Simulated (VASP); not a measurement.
# Cr (Pm-3m) in VASP: a series of runs

Runs on Cr. Level: PBE. Tasks: single point.

Program: VASP 6.6.1. These are calculated values, not measurements. Logs are shortened: lines on timing, memory, paths and dates and some standing lists are left out, and cuts for length are marked.

### Step 1. The cell of the first run

It takes space group Pm-3m (No. 221, cubic). Conventional cell: a = 2.324 Å, b = 2.324 Å, c = 2.324 Å, α = 90.00°, β = 90.00°, γ = 90.00°. Within 3.1 Å of Cr (site symmetry m-3m) lie 6 Cr at 2.32 Å.

This isn't the form of Cr at room conditions, which is bcc.

### Step 2. Single point, PBE

INCAR

```
SYSTEM = Cr
PREC = Accurate
ENCUT = 500
EDIFF = 1E-6
ISMEAR = -1
SIGMA = 0.06122561905347299
LREAL = .FALSE.
LASPH = .TRUE.
NELM = 120
ALGO = Normal
ISIF = 2
LWAVE = .FALSE.
LCHARG = .FALSE.
GGA = PE
NBANDS = 12
GGA_COMPAT = .FALSE.
```

KPOINTS

```
regular mesh
0
G
  46 46 46
  0 0 0
```

POSCAR

```
Cr
1.0
    2.3235300254      0.0000000000      0.0000000000
    0.0000000000      2.3235300254      0.0000000000
    0.0000000000      0.0000000000      2.3235300254
Cr
1
Direct
    0.0000000000      0.0000000000      0.0000000000
```

Potentials or basis: VASP PAW PBE potentials, release 64 (Cr_pv).

Run with:

```bash
$ cat potpaw_PBE.64/Cr_pv/POTCAR > POTCAR
$ mpirun -np 1 vasp_std > vasp.out
```

OUTCAR:

```text
SYSTEM = Cr
   PREC = Accurate
   ENCUT = 500
   EDIFF = 1E-6
   ISMEAR = -1
   LREAL = .FALSE.
   LASPH = .TRUE.
   NELM = 120
   ISIF = 2
   GGA = PE

 ion  position               nearest neighbor table
   1  0.000  0.000  0.000-

  LATTYP: Found a simple cubic cell.
 ALAT       =     2.3235300254

  Lattice vectors:

 A1 = (   2.3235300254,   0.0000000000,   0.0000000000)
 A2 = (   0.0000000000,   2.3235300254,   0.0000000000)
 A3 = (   0.0000000000,   0.0000000000,   2.3235300254)

Analysis of symmetry for initial positions (statically):
=====================================================================
 Subroutine PRICEL returns:
 Original cell was already a primitive cell.

 Routine SETGRP: Setting up the symmetry group for a
 simple cubic supercell.

 Subroutine GETGRP returns: Found 48 space group operations
 (whereof 48 operations were pure point group operations)
 out of a pool of 48 trial point group operations.

The static configuration has the point symmetry O_h .

Analysis of symmetry for dynamics (positions and initial velocities):
=====================================================================
 Subroutine PRICEL returns:
 Original cell was already a primitive cell.

 Routine SETGRP: Setting up the symmetry group for a
 simple cubic supercell.

 Subroutine GETGRP returns: Found 48 space group operations
 (whereof 48 operations were pure point group operations)
 out of a pool of 48 trial point group operations.

The dynamic configuration has the point symmetry O_h .

 Subroutine INISYM returns: Found 48 space group operations
 (whereof 48 operations are pure point group operations),
 and found     1 'primitive' translations

----------------------------------------------------------------------------------------

                                     Primitive cell

  volume of cell :      12.5443

  direct lattice vectors                    reciprocal lattice vectors
     2.323530025  0.000000000  0.000000000     0.430379633  0.000000000  0.000000000
     0.000000000  2.323530025  0.000000000     0.000000000  0.430379633  0.000000000
     0.000000000  0.000000000  2.323530025     0.000000000  0.000000000  0.430379633

  length of vectors
     2.323530025  2.323530025  2.323530025     0.430379633  0.430379633  0.430379633

  position of ions in fractional coordinates (direct lattice)
     0.000000000  0.000000000  0.000000000

  ion indices of the primitive-cell ions
   primitive index   ion index
                 1           1

----------------------------------------------------------------------------------------

 KPOINTS: regular mesh

Automatic generation of k-mesh.
 Grid dimensions read from file:
 generate k-points for:   46   46   46

 Generating k-lattice:

  Cartesian coordinates                     Fractional coordinates (reciprocal lattice)
     0.009356079  0.000000000  0.000000000     0.021739130  0.000000000  0.000000000
     0.000000000  0.009356079  0.000000000     0.000000000  0.021739130  0.000000000
     0.000000000  0.000000000  0.009356079     0.000000000  0.000000000  0.021739130

  Length of vectors
     0.009356079  0.009356079  0.009356079

  Shift w.r.t. Gamma in fractional coordinates (k-lattice)
     0.000000000  0.000000000  0.000000000

 Subroutine IBZKPT returns following result:
 ===========================================

 Found   2600 irreducible k-points:

 Following reciprocal coordinates:
            Coordinates               Weight
  0.000000  0.000000  0.000000      1.000000
  0.021739  0.000000  0.000000      6.000000
  0.043478  0.000000  0.000000      6.000000
  0.065217  0.000000  0.000000      6.000000
  0.086957  0.000000  0.000000      6.000000
  0.108696  0.000000  0.000000      6.000000
[... 16 lines left out ...]
  0.478261  0.000000  0.000000      6.000000
  0.500000  0.000000  0.000000      3.000000
 [... further k-points ...]
   k-points           NKPTS =   2600   k-points in BZ     NKDIM =   2600   number of bands    NBANDS=     12
   number of dos      NEDOS =    301   number of ions     NIONS =      1
   total plane-waves  NPLWV =   5832
   dimension x,y,z NGX =    18 NGY =   18 NGZ =   18
   dimension x,y,z NGXF=    36 NGYF=   36 NGZF=   36
   ions per type =               1
   NGX,Y,Z   is equivalent  to a cutoff of  12.88, 12.88, 12.88 a.u.
   NGXF,Y,Z  is equivalent  to a cutoff of  25.76, 25.76, 25.76 a.u.
 SYSTEM =  Cr
   PREC   = accura    normal or accurate (medium, high low for compatibility)
   ISTART =      0    job   : 0-new  1-cont  2-samecut
   ICHARG =      2    charge: 1-file 2-atom 10-const
   ISPIN  =      1    spin polarized calculation?
   LNONCOLLINEAR =      F non collinear calculations
   LSORBIT =      F    spin-orbit coupling
   LASPH  =      T    aspherical Exc in radial PAW
   ENCUT  =  500.0 eV  36.75 Ry    6.06 a.u.   4.24  4.24  4.24*2*pi/ulx,y,z
   NELM   =    120;   NELMIN=  2; NELMDL= -5     # of ELM steps
   EDIFF  = 0.1E-05   stopping-criterion for ELM
   LREAL  =      F    real-space projection
   EDIFFG = 0.1E-04   stopping-criterion for IOM
   NSW    =      0    number of steps for IOM
   IBRION =     -1    ionic relax: 0-MD 1-quasi-New 2-CG
   NFREE  =      0    steps in history (QN), initial steepest desc. (CG)
   ISIF   =      2    stress and relaxation
   ISYM   =      2    0-nonsym 1-usesym 2-fastsym
   POTIM  = 0.5000    time-step for ionic-motion
   TEBEG  =    0.0;   TEEND  =   0.0 temperature during run
   PSTRESS=    0.0 pullay stress
   NELECT =      12.0000    total number of electrons
   NUPDOWN=      -1.0000    fix difference up-down
   EMIN   =  10.00;   EMAX   =-10.00  energy-range for DOS
   EFERMI =   0.00;   METHOD = LEGACY
   ISMEAR =    -1;   SIGMA  =   0.06  broadening in eV -4-tet -1-fermi 0-gaus
   EFERMI_NEDOS =   21; number of points for ismear=-14 and -15
   IALGO  =     38    algorithm
   IMIX   =      4    mixing-type and parameters
     AMIX     =   0.40;   BMIX     =  1.00
     AMIX_MAG =   1.60;   BMIX_MAG =  1.00
  volume/ion in A,a.u.               =      12.54        84.65
  Fermi-wavevector in a.u.,A,eV,Ry     =   1.613072  3.048263 35.402356  2.602000
  Thomas-Fermi vector in A             =   2.708200
   LORBIT       =      0    0 simple, 1 ext, 2 COOP (PROOUT), +10 PAW based schemes
   GGA     = PE    functional components
   LHFCALC =     F    Hartree Fock is set to
   AEXX    =    0.0000 exact exchange contribution
   IVDW    =     0    specifies the selected vdW correction
   LEPSILON=     F    determine dielectric tensor
   LRPA    =     F    only Hartree local field effects (RPA)
 non-spin polarized calculation
  energy-cutoff  :      500.00
  volume of cell :       12.54
 maximum number of plane-waves:       328
 NGX is ok and might be reduce to    18
   NGX =  9   NGY =  9   NGZ =  9

 number of electron      11.9999993 magnetization

 Free energy of the ion-electron system (eV)
  ---------------------------------------------------
  ext. energy  EPLUGINS =         0.00000000
  ---------------------------------------------------
  free energy    TOTEN  =        -8.50412616 eV

  energy without entropy =       -8.48696313  energy(sigma->0) =       -8.49554465

 E-fermi :   9.9345     XC(G=0): -13.0683

 val. band max:        9.9337731255   @ k =   0.4130   0.3696   0.1304
 cond. band min:       9.9353749106   @ k =   0.4348   0.2609   0.2391
 fundamental gap:      0.0016017851
 Fermi energy:         9.9344637429

 k-point     1 :       0.0000    0.0000    0.0000
  band No.  band energies     occupation
      1     -32.5712      2.00000
      2     -32.5712      2.00000
      3     -32.5712      2.00000
      4       2.5042      2.00000
      5       6.6713      2.00000
      6       6.6713      2.00000
      7      12.4590      0.00000
      8      12.4590      0.00000
      9      12.4590      0.00000
     10      17.4725      0.00000
     11      29.7824      0.00000
     12      29.7824      0.00000

 k-point     2 :       0.0217    0.0000    0.0000
  band No.  band energies     occupation
      1     -32.5766      2.00000
      2     -32.5707      2.00000
      3     -32.5707      2.00000
      4       2.5197      2.00000
      5       6.6747      2.00000
      6       6.6826      2.00000
      7      12.4480      0.00000
      8      12.4480      0.00000
      9      12.4599      0.00000
     10      17.4724      0.00000
     11      29.6132      0.00000
     12      29.8060      0.00000

 k-point     3 :       0.0435    0.0000    0.0000
  band No.  band energies     occupation
      1     -32.5925      2.00000
      2     -32.5695      2.00000
      3     -32.5695      2.00000
      4       2.5661      2.00000
      5       6.6848      2.00000
      6       6.7166      2.00000
      7      12.4153      0.00000
      8      12.4153      0.00000
      9      12.4623      0.00000
     10      17.4723      0.00000
     11      29.1595      0.00000
     12      29.8765      0.00000
[... 286 lines left out ...]
 k-point    23 :       0.4783    0.0000    0.0000
  band No.  band energies     occupation
      1     -33.6586      2.00000
      2     -32.4740      2.00000
      3     -32.4740      2.00000
      4       6.7711      2.00000
      5       7.4504      2.00000
      6       9.2336      1.99998
      7      10.4541      0.00041
      8      10.4541      0.00041
      9      12.6400      0.00000
     10      17.3653      0.00000
     11      17.5404      0.00000
     12      31.1019      0.00000

 k-point    24 :       0.5000    0.0000    0.0000
  band No.  band energies     occupation
      1     -33.6635      2.00000
      2     -32.4735      2.00000
      3     -32.4735      2.00000
      4       6.8035      2.00000
      5       7.4543      2.00000
      6       9.2405      1.99998
      7      10.4460      0.00047
      8      10.4460      0.00047
      9      12.6408      0.00000
     10      17.3381      0.00000
     11      17.5269      0.00000
     12      31.0855      0.00000

 [... further k-points ...]

------------------------ aborting loop because EDIFF is reached ----------------------------------------

  FORCE on cell =-STRESS in cart. coord.  units (eV):
  Direction    XX          YY          ZZ          XY          YZ          ZX
  --------------------------------------------------------------------------------------
  -------------------------------------------------------------------------------------
  Total        0.3038846      0.3038846      0.3038846     -0.0000000     -0.0000000     -0.0000000
  in kB       38.8127467     38.8127467     38.8127467     -0.0000000     -0.0000000     -0.0000000
  external PRESSURE =      38.8127467 kB  Pullay stress =       0.0000000 kB

 VOLUME and BASIS-vectors are now :
 -----------------------------------------------------------------------------
  energy-cutoff  :      500.00
  volume of cell :       12.54
      direct lattice vectors                 reciprocal lattice vectors
     2.323530025  0.000000000  0.000000000     0.430379633  0.000000000  0.000000000
     0.000000000  2.323530025  0.000000000     0.000000000  0.430379633  0.000000000
     0.000000000  0.000000000  2.323530025     0.000000000  0.000000000  0.430379633

 POSITION                                       TOTAL-FORCE (eV/Angst)
 -----------------------------------------------------------------------------------
      0.00000      0.00000      0.00000         0.000000      0.000000      0.000000
 -----------------------------------------------------------------------------------
    total drift:                               -0.000000      0.000000      0.000000

  FREE ENERGIE OF THE ION-ELECTRON SYSTEM (eV)
  ---------------------------------------------------
  free  energy   TOTEN  =        -8.5041261625 eV

  energy  without entropy=       -8.4869631311  energy(sigma->0) =       -8.49554465
```

Wall time 85 s (1 thread of Intel Xeon 6975P-C (Granite Rapids), shared host); peak memory 0.44 GiB.

Results:

```
Free energy            : -8.5041 eV
Pressure               : 3.9 GPa
Band gap on the k mesh : zero (bands 6 and 7 overlap by 1.90 eV)
```

Caveat: the cell stands under pressure; the run has no spin polarisation.

### Step 3. Single point, PBE

This run uses another cell than the first one, of 12.80 Å³/atom.

INCAR

```
SYSTEM = Cr
PREC = Accurate
ENCUT = 500
EDIFF = 1E-6
ISMEAR = -1
SIGMA = 0.06122561905347299
LREAL = .False.
LASPH = .True.
NELM = 120
ALGO = Normal
ISIF = 2
LWAVE = .False.
LCHARG = .True.
GGA = PE
LELF = .True.
LVHAR = .True.
NBANDS = 12
GGA_COMPAT = .False.
```

KPOINTS

```
Automatic mesh
0
Gamma
  46 46 46
  0 0 0
```

POSCAR

```
Cr
1.0
    2.3392300289      0.0000000000      0.0000000000
    0.0000000000      2.3392300289      0.0000000000
    0.0000000000      0.0000000000      2.3392300289
Cr
1
Direct
    0.0000000000      0.0000000000      0.0000000000
```

Potentials or basis: VASP PAW PBE potentials, release 64 (Cr_pv).

Run with:

```bash
$ cat potpaw_PBE.64/Cr_pv/POTCAR > POTCAR
$ mpirun -np 1 vasp_std > vasp.out
```

OUTCAR:

```text
SYSTEM = Cr
   PREC = Accurate
   ENCUT = 500
   EDIFF = 1E-6
   ISMEAR = -1
   LREAL = .False.
   LASPH = .True.
   NELM = 120
   ISIF = 2
   GGA = PE

 ion  position               nearest neighbor table
   1  0.000  0.000  0.000-

  LATTYP: Found a simple cubic cell.
 ALAT       =     2.3392300289

  Lattice vectors:

 A1 = (   2.3392300289,   0.0000000000,   0.0000000000)
 A2 = (   0.0000000000,   2.3392300289,   0.0000000000)
 A3 = (   0.0000000000,   0.0000000000,   2.3392300289)

[... 536 lines left out ...]
     11      17.2156      0.00000
     12      30.6683      0.00000

 [... further k-points ...]

------------------------ aborting loop because EDIFF is reached ----------------------------------------

  FORCE on cell =-STRESS in cart. coord.  units (eV):
  Direction    XX          YY          ZZ          XY          YZ          ZX
  --------------------------------------------------------------------------------------
  -------------------------------------------------------------------------------------
  Total       -0.0118128     -0.0118128     -0.0118128      0.0000000     -0.0000000      0.0000000
  in kB       -1.4785778     -1.4785778     -1.4785778      0.0000000     -0.0000000      0.0000000
  external PRESSURE =      -1.4785778 kB  Pullay stress =       0.0000000 kB

 VOLUME and BASIS-vectors are now :
 -----------------------------------------------------------------------------
  energy-cutoff  :      500.00
  volume of cell :       12.80
      direct lattice vectors                 reciprocal lattice vectors
     2.339230029  0.000000000  0.000000000     0.427491092  0.000000000  0.000000000
     0.000000000  2.339230029  0.000000000     0.000000000  0.427491092  0.000000000
     0.000000000  0.000000000  2.339230029     0.000000000  0.000000000  0.427491092

 POSITION                                       TOTAL-FORCE (eV/Angst)
 -----------------------------------------------------------------------------------
      0.00000      0.00000      0.00000         0.000000      0.000000      0.000000
 -----------------------------------------------------------------------------------
    total drift:                                0.000000      0.000000      0.000000

  FREE ENERGIE OF THE ION-ELECTRON SYSTEM (eV)
  ---------------------------------------------------
  free  energy   TOTEN  =        -8.5073430593 eV

  energy  without entropy=       -8.4898838644  energy(sigma->0) =       -8.49861346
```

stdout:

```text
POSCAR found type information on POSCAR Cr
 POSCAR found :  1 types and       1 ions
 scaLAPACK will be used
 LDA part: xc-table for (Slater+PW92), standard interpolation
 POSCAR, INCAR and KPOINTS ok, starting setup
 FFT: planning ... GRIDC
 FFT: planning ... GRID_SOFT
 FFT: planning ... GRID
 WAVECAR not read
 entering main loop
```

Run time: 92 s. Hardware: 1 thread of Intel Xeon 6975P-C (Granite Rapids), shared host; peak memory 0.44 GiB.

Results:

```yaml
Free_energy: -8.5073 eV
Pressure: -0.1 GPa
Band_gap_on_the_k_mesh: zero (bands 6 and 7 overlap by 1.84 eV)
```

Caveat: the run has no spin polarisation. Spin polarisation is off, so any magnetic state and its effect on volume and gap are missing.

### Step 4. Single point, PBE

This run uses another cell than the first one, of 13.06 Å³/atom.

INCAR

```
SYSTEM = Cr
  PREC = Accurate
  ENCUT = 500
  EDIFF = 1E-6
  ISMEAR = -1
  SIGMA = 0.06122561905347299
  LREAL = .FALSE.
  LASPH = .TRUE.
  NELM = 120
  ALGO = Normal
  ISIF = 2
  LWAVE = .FALSE.
  LCHARG = .FALSE.
  GGA = PE
  NBANDS = 12
  GGA_COMPAT = .FALSE.
```

KPOINTS

```
regular mesh
0
G
  46 46 46
  0 0 0
```

POSCAR

```
Cr
1.0
    2.3547220700      0.0000000000      0.0000000000
    0.0000000000      2.3547220700      0.0000000000
    0.0000000000      0.0000000000      2.3547220700
Cr
1
Direct
    0.0000000000      0.0000000000      0.0000000000
```

Run with:

```bash
$ cat potpaw_PBE.64/Cr_pv/POTCAR > POTCAR
$ mpirun -np 1 vasp_std > vasp.out
```

Run time: 87 s. Hardware: 1 thread of Intel Xeon 6975P-C (Granite Rapids), shared host; peak memory 0.45 GiB.

It converged, with:

```yaml
Free_energy: -8.5044 eV
Pressure: -3.8 GPa
Band_gap_on_the_k_mesh: zero (bands 6 and 7 overlap by 1.78 eV)
```

Levels at points of the mesh, in eV from the Fermi level:
| k point | band 2 | band 3 | band 4 | band 5 | band 6 | band 7 | band 8 | band 9 | band 10 | band 11 |
| --- | --- | --- | --- | --- | --- | --- | --- | --- | --- | --- |
| (0.00, 0.00, 0.00) | -42.56 | -42.56 | -7.28 | -3.10 | -3.10 | 2.39 | 2.39 | 2.39 | 7.51 | 19.34 |
| (0.50, 0.00, 0.00) | -42.47 | -42.47 | -3.07 | -2.36 | -0.69 | 0.50 | 0.50 | 2.56 | 7.07 | 7.52 |
| (0.50, 0.50, 0.00) | -43.39 | -42.39 | -4.41 | -1.66 | 0.90 | 0.90 | 3.62 | 6.06 | 6.06 | 7.50 |
| (0.50, 0.50, 0.50) | -43.26 | -43.26 | -2.84 | -2.84 | -2.84 | 3.72 | 3.72 | 7.50 | 11.13 | 13.77 |

Caveat: the cell stands under tension; the run has no spin polarisation.

### Step 5. Single point, PBE

INCAR

```
SYSTEM = Cr
PREC = Accurate ; ENCUT = 500
EDIFF = 1E-6 ; ISMEAR = -1
SIGMA = 0.06122561905347299 ; LREAL = .False.
LASPH = .True. ; NELM = 120
ALGO = Normal ; ISIF = 2
LWAVE = .False. ; LCHARG = .True.
GGA = PE ; LELF = .True.
LVHAR = .True. ; NBANDS = 12
GGA_COMPAT = .False.
```

KPOINTS

```
Automatic mesh
0
Gamma
  23 23 23
  0 0 0
```

POSCAR

```
Cr
1.0
    2.3235300254      0.0000000000      0.0000000000
    0.0000000000      2.3235300254      0.0000000000
    0.0000000000      0.0000000000      2.3235300254
Cr
1
Direct
    0.0000000000      0.0000000000      0.0000000000
```

Run with:

```bash
$ cat potpaw_PBE.64/Cr_pv/POTCAR > POTCAR
$ mpirun -np 1 vasp_std > vasp.out
```

Wall time 58 s (1 thread of AMD EPYC 7R13, shared host); peak memory 0.13 GiB.

Results (log left out):

- Free energy: -8.5032 eV
- Pressure: 3.9 GPa
- Band gap on the k mesh: zero (bands 6 and 7 overlap by 1.73 eV)

Levels at points of the mesh, in eV from the Fermi level:
| k point | band 4 | band 5 | band 6 | band 7 | band 8 | band 9 |
| --- | --- | --- | --- | --- | --- | --- |
| (0.00, 0.00, 0.00) | -7.42 | -3.26 | -3.26 | 2.53 | 2.53 | 2.53 |

Caveat: the cell stands under pressure; the run has no spin polarisation.

### Step 6. Summary

```tsv
cell	k mesh	gap on the mesh (eV)	pressure (GPa)
a = 2.324 Å, 1 atom	46 × 46 × 46	none	3.9
a = 2.339 Å, 1 atom	46 × 46 × 46	none	-0.1
a = 2.355 Å, 1 atom	46 × 46 × 46	none	-3.8
a = 2.324 Å, 1 atom	23 × 23 × 23	none	3.9
```

Alike in all rows: task single point; level PBE; potentials or basis VASP PAW PBE potentials, release 64 (Cr_pv); no spin polarisation; cutoff (eV) 500; smearing fermi-dirac 0.0612256 eV.

Caveats: the run has no spin polarisation; the cell stands under pressure (at least some runs); the cell stands under tension (at least some runs).

Absolute energies hang on the potentials; compare differences alone.
